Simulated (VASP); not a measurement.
Write the native input for VASP 6.6.1 that does the following.

* Task: single point
* Functional: PBE
* Potentials or basis: VASP PAW PBE potentials, release 64 (Tb_3, B, Os), 4f in core
* Cutoff: 600 eV
* k mesh: 4 × 4 × 8
* Occupations: gaussian, width 0.1 eV
* Spin: no spin polarisation
* Dipole correction: no
* Further INCAR settings: ALGO = Normal; EDIFF = 1e-06; NBANDS = 17

The structure of TbBOs lies in POSCAR:

```
TbBOs
1.0
    3.9817505800      0.0000000000      0.0000000000
    0.0000000000      3.9817505800      0.0000000000
    0.0000000000      0.0000000000      2.2786288500
Tb B Os
1 1 1
Direct
    0.5000000000      0.5000000000      0.0000000000
    0.5000000000      0.5000000000      0.5000000000
    0.0000000000      0.0000000000      0.5000000000
```

The cell was generated, and may not be a known phase.

One way to write it, as run:

INCAR

```
SYSTEM = TbBOs
PREC     = Accurate       ! precision mode
ENCUT    = 600            ! plane-wave cutoff, eV
EDIFF    = 1E-6           ! SCF threshold, eV
ISMEAR   = 0              ! smearing method
SIGMA    = 0.1            ! smearing width, eV
LREAL    = .False.        ! projectors in reciprocal space
LASPH    = .True.         ! aspherical terms in the spheres
NELM     = 200            ! most SCF steps
ALGO     = Normal         ! electronic algorithm
ISIF     = 2              ! what is computed and relaxed
LWAVE    = .False.        ! write WAVECAR
LCHARG   = .False.        ! write CHGCAR
GGA      = PE             ! functional
NBANDS   = 17             ! bands
GGA_COMPAT= .False.      
LMAXMIX  = 6              ! l up to which the mixer works
```

KPOINTS

```
regular mesh
0
Gamma
  4 4 8
  0 0 0
```

Potentials or basis: VASP PAW PBE potentials, release 64 (Tb_3, B, Os), 4f in core.

The run is started by

```bash
$ cat potpaw_PBE.64/Tb_3/POTCAR potpaw_PBE.64/B/POTCAR potpaw_PBE.64/Os/POTCAR > POTCAR
$ mpirun -np 1 vasp_std > vasp.out
```

It gave:

| Quantity | Value |
| --- | --- |
| Pressure | 388.9 GPa |
| Band gap on the k mesh | zero (bands 10 and 11 overlap by 4.79 eV) |

Caveat: the k points lie up to 0.39 Å⁻¹ apart, too coarse for converged energies and pressures of a metal; atoms lie so close that the PAW spheres overlap strongly, which falsifies energies and pressures; spin-orbit coupling is left out, which moves the levels of the heavy elements; the 4f electrons are frozen in the core, so they carry no moment and show no levels.

It took 13 s on 1 thread of Intel(R) Xeon(R) 6975P-C (Granite Rapids) (shared host), peak memory 0.17 GiB.
